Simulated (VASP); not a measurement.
# ZnO (P6_3mc) in VASP: single point with PBE

Aim: the single point of ZnO with PBE.

Everything below comes from runs of VASP 6.6.1. Logs are shortened: lines on timing, memory, paths and dates and some standing lists are left out, and cuts for length are marked.

## 1. The cell of the first run

It takes space group P6_3mc (No. 186, hexagonal). The conventional cell has a = 3.280 Å, b = 3.280 Å, c = 5.289 Å, α = 90.00°, β = 90.00°, γ = 120.00°. Within 2.6 Å of Zn (site symmetry 3m) lie 4 O at 2.00 to 2.01 Å. Within 2.6 Å of O (site symmetry 3m) lie 4 Zn at 2.00 to 2.01 Å.

## 2. Single point, PBE

File INCAR:

```
ALGO = Normal ; EDIFF = 1E-6
ENCUT = 600 ; GGA = PE
GGA_COMPAT = F ; ISIF = 2
ISMEAR = 0 ; LASPH = T
LCHARG = F ; LREAL = F
LWAVE = F ; NBANDS = 26
NELM = 120 ; PREC = Accurate
SIGMA = 0.1
```

File KPOINTS:

```
k-points
0
Gamma
  6 6 4
```

File POSCAR:

```
ZnO
1.0
    3.2796149888      0.0000000000      0.0000000000
   -1.6398074944      2.8402298949      0.0000000000
    0.0000000000      0.0000000000      5.2887557545
Zn O
2 2
Direct
    0.6666666667      0.3333333333      0.5003047209
    0.3333333333      0.6666666667      0.0003047209
    0.6666666667      0.3333333333      0.8800052791
    0.3333333333      0.6666666667      0.3800052791
```

Potentials or basis: VASP PAW PBE potentials, release 64 (Zn, O).

On the command line:

```
$ cat potpaw_PBE.64/Zn/POTCAR potpaw_PBE.64/O/POTCAR > POTCAR
$ mpirun -np 1 vasp_std > vasp.out
```

OUTCAR:

```text
EDIFF = 1E-6
   ENCUT = 600
   GGA = PE
   ISIF = 2
   ISMEAR = 0
   LASPH = T
   LREAL = F
   NELM = 120
   PREC = Accurate

 ion  position               nearest neighbor table
   1  0.667  0.333  0.500-   4 2.00   4 2.00   4 2.00   3 2.01
   2  0.333  0.667  0.000-   3 2.00   3 2.00   3 2.00   4 2.01
   3  0.667  0.333  0.880-   2 2.00   2 2.00   2 2.00   1 2.01
   4  0.333  0.667  0.380-   1 2.00   1 2.00   1 2.00   2 2.01

  LATTYP: Found a hexagonal cell.
 ALAT       =     3.2796149888
 C/A-ratio  =     1.6126148260

  Lattice vectors:

 A1 = (   3.2796149888,   0.0000000000,   0.0000000000)
 A2 = (  -1.6398074944,   2.8402298949,   0.0000000000)
 A3 = (   0.0000000000,   0.0000000000,   5.2887557545)

Analysis of symmetry for initial positions (statically):
=====================================================================
 Subroutine PRICEL returns:
 Original cell was already a primitive cell.

 Routine SETGRP: Setting up the symmetry group for a
 hexagonal supercell.

 Subroutine GETGRP returns: Found 12 space group operations
 (whereof  6 operations were pure point group operations)
 out of a pool of 24 trial point group operations.

The static configuration has the point symmetry C_3v.
 The point group associated with its full space group is C_6v.

Analysis of symmetry for dynamics (positions and initial velocities):
=====================================================================
 Subroutine PRICEL returns:
 Original cell was already a primitive cell.

 Routine SETGRP: Setting up the symmetry group for a
 hexagonal supercell.

 Subroutine GETGRP returns: Found 12 space group operations
 (whereof  6 operations were pure point group operations)
 out of a pool of 24 trial point group operations.

The dynamic configuration has the point symmetry C_3v.
 The point group associated with its full space group is C_6v.

 Subroutine INISYM returns: Found 12 space group operations
 (whereof  6 operations are pure point group operations),
 and found     1 'primitive' translations

----------------------------------------------------------------------------------------

                                     Primitive cell

  volume of cell :      49.2640

  direct lattice vectors                    reciprocal lattice vectors
     3.279614989  0.000000000  0.000000000     0.304913840  0.176042088  0.000000000
    -1.639807494  2.840229895  0.000000000     0.000000000  0.352084175  0.000000000
     0.000000000  0.000000000  5.288755755     0.000000000  0.000000000  0.189080390

  length of vectors
     3.279614989  3.279614989  5.288755755     0.352084175  0.352084175  0.189080390

  position of ions in fractional coordinates (direct lattice)
     0.666666667  0.333333333  0.500304721
     0.333333333  0.666666667  0.000304721
     0.666666667  0.333333333  0.880005279
     0.333333333  0.666666667  0.380005279

  ion indices of the primitive-cell ions
   primitive index   ion index
                 1           1
                 2           2
                 3           3
                 4           4

----------------------------------------------------------------------------------------

 KPOINTS: k-points

Automatic generation of k-mesh.
 Grid dimensions read from file:
 generate k-points for:    6    6    4

 Generating k-lattice:

  Cartesian coordinates                     Fractional coordinates (reciprocal lattice)
     0.050818973  0.029340348  0.000000000     0.166666667  0.000000000  0.000000000
     0.000000000  0.058680696  0.000000000     0.000000000  0.166666667  0.000000000
     0.000000000  0.000000000  0.047270097     0.000000000  0.000000000  0.250000000

  Length of vectors
     0.058680696  0.058680696  0.047270097

  Shift w.r.t. Gamma in fractional coordinates (k-lattice)
     0.000000000  0.000000000  0.000000000

 Subroutine IBZKPT returns following result:
 ===========================================

 Found     21 irreducible k-points:

 Following reciprocal coordinates:
            Coordinates               Weight
  0.000000  0.000000  0.000000      1.000000
  0.166667 -0.000000  0.000000      6.000000
  0.333333 -0.000000  0.000000      6.000000
  0.500000  0.000000  0.000000      3.000000
  0.166667  0.166667  0.000000      6.000000
  0.333333  0.166667  0.000000     12.000000
[... 13 lines left out ...]
  0.333333  0.166667  0.500000     12.000000
  0.333333  0.333333  0.500000      2.000000
   k-points           NKPTS =     21   k-points in BZ     NKDIM =     21   number of bands    NBANDS=     26
   number of dos      NEDOS =    301   number of ions     NIONS =      4
   total plane-waves  NPLWV =  32928
   dimension x,y,z NGX =    28 NGY =   28 NGZ =   42
   dimension x,y,z NGXF=    56 NGYF=   56 NGZF=   84
   ions per type =               2   2
   NGX,Y,Z   is equivalent  to a cutoff of  14.19, 14.19, 13.20 a.u.
   NGXF,Y,Z  is equivalent  to a cutoff of  28.39, 28.39, 26.40 a.u.
 SYSTEM =  unknown system
   PREC   = accura    normal or accurate (medium, high low for compatibility)
   ISTART =      0    job   : 0-new  1-cont  2-samecut
   ICHARG =      2    charge: 1-file 2-atom 10-const
   ISPIN  =      1    spin polarized calculation?
   LNONCOLLINEAR =      F non collinear calculations
   LSORBIT =      F    spin-orbit coupling
   LASPH  =      T    aspherical Exc in radial PAW
   ENCUT  =  600.0 eV  44.10 Ry    6.64 a.u.   6.55  6.55 10.56*2*pi/ulx,y,z
   NELM   =    120;   NELMIN=  2; NELMDL= -5     # of ELM steps
   EDIFF  = 0.1E-05   stopping-criterion for ELM
   LREAL  =      F    real-space projection
   EDIFFG = 0.1E-04   stopping-criterion for IOM
   NSW    =      0    number of steps for IOM
   IBRION =     -1    ionic relax: 0-MD 1-quasi-New 2-CG
   NFREE  =      0    steps in history (QN), initial steepest desc. (CG)
   ISIF   =      2    stress and relaxation
   ISYM   =      2    0-nonsym 1-usesym 2-fastsym
   POTIM  = 0.5000    time-step for ionic-motion
   TEBEG  =    0.0;   TEEND  =   0.0 temperature during run
   PSTRESS=    0.0 pullay stress
   NELECT =      36.0000    total number of electrons
   NUPDOWN=      -1.0000    fix difference up-down
   EMIN   =  10.00;   EMAX   =-10.00  energy-range for DOS
   EFERMI =   0.00;   METHOD = LEGACY
   ISMEAR =     0;   SIGMA  =   0.10  broadening in eV -4-tet -1-fermi 0-gaus
   EFERMI_NEDOS =   21; number of points for ismear=-14 and -15
   IALGO  =     38    algorithm
   IMIX   =      4    mixing-type and parameters
     AMIX     =   0.40;   BMIX     =  1.00
     AMIX_MAG =   1.60;   BMIX_MAG =  1.00
  volume/ion in A,a.u.               =      12.32        83.11
  Fermi-wavevector in a.u.,A,eV,Ry     =   1.474571  2.786535 29.583962  2.174360
  Thomas-Fermi vector in A             =   2.589326
   LORBIT       =      0    0 simple, 1 ext, 2 COOP (PROOUT), +10 PAW based schemes
   GGA     = PE    functional components
   LHFCALC =     F    Hartree Fock is set to
   AEXX    =    0.0000 exact exchange contribution
   IVDW    =     0    specifies the selected vdW correction
   LEPSILON=     F    determine dielectric tensor
   LRPA    =     F    only Hartree local field effects (RPA)
 non-spin polarized calculation
 Gauss-broadening in eV      SIGMA  =   0.10
  energy-cutoff  :      600.00
  volume of cell :       49.26
 maximum number of plane-waves:      1677
 NGX is ok and might be reduce to    28

 number of electron      36.0000015 magnetization

 Free energy of the ion-electron system (eV)
  ---------------------------------------------------
  ext. energy  EPLUGINS =         0.00000000
  ---------------------------------------------------
  free energy    TOTEN  =       -17.86191776 eV

  energy without entropy =      -17.86191776  energy(sigma->0) =      -17.86191776

 E-fermi :   1.2720     XC(G=0): -10.7284

 val. band max:        0.9026706097   @ k =   0.0000   0.0000   0.0000
 cond. band min:       1.6323851017   @ k =   0.0000   0.0000   0.0000
 fundamental gap:      0.7297144920
 Fermi energy:         1.2720237235

 k-point     1 :       0.0000    0.0000    0.0000
  band No.  band energies     occupation
      1     -16.9214      2.00000
      2     -16.2522      2.00000
      3      -4.6404      2.00000
      4      -4.6404      2.00000
      5      -4.5926      2.00000
      6      -4.4801      2.00000
[... 18 lines left out ...]
     25      14.8305      0.00000
     26      14.8305      0.00000

 k-point     2 :       0.1667   -0.0000    0.0000
  band No.  band energies     occupation
      1     -16.7846      2.00000
      2     -16.1933      2.00000
      3      -4.7719      2.00000
      4      -4.5626      2.00000
      5      -4.5345      2.00000
      6      -4.4556      2.00000
[... 18 lines left out ...]
     25      14.7363      0.00000
     26      15.0063      0.00000

 k-point     3 :       0.3333   -0.0000    0.0000
  band No.  band energies     occupation
      1     -16.4778      2.00000
      2     -16.0948      2.00000
      3      -4.9008      2.00000
      4      -4.5710      2.00000
      5      -4.4372      2.00000
      6      -4.2335      2.00000
[... 18 lines left out ...]
     25      14.1292      0.00000
     26      14.7612      0.00000

 k-point     4 :       0.5000    0.0000    0.0000
  band No.  band energies     occupation
      1     -16.2838      2.00000
      2     -16.0785      2.00000
      3      -4.8303      2.00000
      4      -4.6154      2.00000
      5      -4.3963      2.00000
      6      -4.0146      2.00000
[... 18 lines left out ...]
     25      13.9387      0.00000
     26      14.8835      0.00000
[... 409 lines left out ...]
      1     -16.3367      2.00000
      2     -16.3367      2.00000
      3      -4.9194      2.00000
      4      -4.9194      2.00000
      5      -4.4236      2.00000
      6      -4.4236      2.00000
[... 18 lines left out ...]
     25      14.1681      0.00000
     26      14.1681      0.00000

 k-point    20 :       0.3333    0.1667    0.5000
  band No.  band energies     occupation
      1     -16.1753      2.00000
      2     -16.1753      2.00000
      3      -4.8537      2.00000
      4      -4.8537      2.00000
      5      -4.2918      2.00000
      6      -4.2918      2.00000
[... 18 lines left out ...]
     25      14.9018      0.00000
     26      14.9018      0.00000

 k-point    21 :       0.3333    0.3333    0.5000
  band No.  band energies     occupation
      1     -16.1222      2.00000
      2     -16.1222      2.00000
      3      -4.6225      2.00000
      4      -4.6225      2.00000
      5      -4.4186      2.00000
      6      -4.4186      2.00000
[... 18 lines left out ...]
     25      16.4471      0.00000
     26      16.4521      0.00000

------------------------ aborting loop because EDIFF is reached ----------------------------------------

  FORCE on cell =-STRESS in cart. coord.  units (eV):
  Direction    XX          YY          ZZ          XY          YZ          ZX
  --------------------------------------------------------------------------------------
  -------------------------------------------------------------------------------------
  Total        0.2647252      0.2647252      0.2327467      0.0000000      0.0000000      0.0000000
  in kB        8.6094606      8.6094606      7.5694481      0.0000000      0.0000000      0.0000000
  external PRESSURE =       8.2627898 kB  Pullay stress =       0.0000000 kB

 VOLUME and BASIS-vectors are now :
 -----------------------------------------------------------------------------
  energy-cutoff  :      600.00
  volume of cell :       49.26
      direct lattice vectors                 reciprocal lattice vectors
     3.279614989  0.000000000  0.000000000     0.304913840  0.176042088  0.000000000
    -1.639807494  2.840229895  0.000000000     0.000000000  0.352084175  0.000000000
     0.000000000  0.000000000  5.288755755     0.000000000  0.000000000  0.189080390

 POSITION                                       TOTAL-FORCE (eV/Angst)
 -----------------------------------------------------------------------------------
      1.63981      0.94674      2.64599        -0.000000      0.000000      0.012904
     -0.00000      1.89349      0.00161        -0.000000     -0.000000      0.012904
      1.63981      0.94674      4.65413        -0.000000      0.000000     -0.012904
     -0.00000      1.89349      2.00976         0.000000     -0.000000     -0.012904
 -----------------------------------------------------------------------------------
    total drift:                                0.000000      0.000000      0.000047

  FREE ENERGIE OF THE ION-ELECTRON SYSTEM (eV)
  ---------------------------------------------------
  free  energy   TOTEN  =       -17.8619177578 eV

  energy  without entropy=      -17.8619177560  energy(sigma->0) =      -17.86191776
```

Wall time 39 s (1 thread of Intel Xeon 8481C, shared host); peak memory 0.18 GiB.

What came out:

```
Free energy            : -17.8619 eV
Pressure               : 0.8 GPa
Largest force          : 0.013 eV/Å
Band gap on the k mesh : 0.73 eV
```

Forces on the atoms (eV/Å):
```
Zn   0.000  0.000  0.013
Zn   0.000  0.000  0.013
O    0.000  0.000 -0.013
O    0.000  0.000 -0.013
```

Caveat: semilocal functionals underestimate gaps, and a narrow one can read as zero.
